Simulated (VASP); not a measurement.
AlNi3:

```
Al Ni
1.0
     0.00000    2.92472    2.92472
     2.92472    0.00000    2.92472
     2.92472    2.92472    0.00000
Al Ni
1 3
Cartesian
  2.9247 2.9247 2.9247
  1.4624 1.4624 1.4624
  0.0000 0.0000 0.0000
  4.3871 4.3871 4.3871
```

Base run:

- Program: VASP 6.6.1
- Functional: LDA
- Potentials or basis: VASP PAW LDA potentials, release 64 (Al, Ni)
- Cutoff: 520 eV
- k mesh: 14 × 14 × 14
- Occupations: gaussian, width 0.15 eV
- Spin: collinear spin, ferromagnetic start
- Starting moments: [0.0, 1.0, 1.0, 1.0] μB
- Fixed moment: 3 μB

Its results: pressure -19.3 GPa; site moments Al +0.05; Ni +0.86, +1.00 (each value once) μB.

The run is repeated on the same cell with these changes: fixed moment from 3 μB to 0.75 μB; moments at the start from [0.0, 1.0, 1.0, 1.0] to [0.0, 0.25, 0.25, 0.25]. What comes out?

Pressure -24.0 GPa; site moments Al +0.00; Ni +0.21, +0.31 (each value once) μB.

Caveats: the cell stands under tension; the total moment is fixed, so each spin has its own Fermi level and the state may be an excited one.

Run times: of two timed runs behind this (LDA single point; inputs of 4 atoms), the shorter took 2.7 min of wall time and the longer 3 min, on one MPI rank of AMD EPYC 9R45 (Zen 5). Launch command: `mpirun -np 1 vasp_std > vasp.out`. The hosts were shared with other jobs.
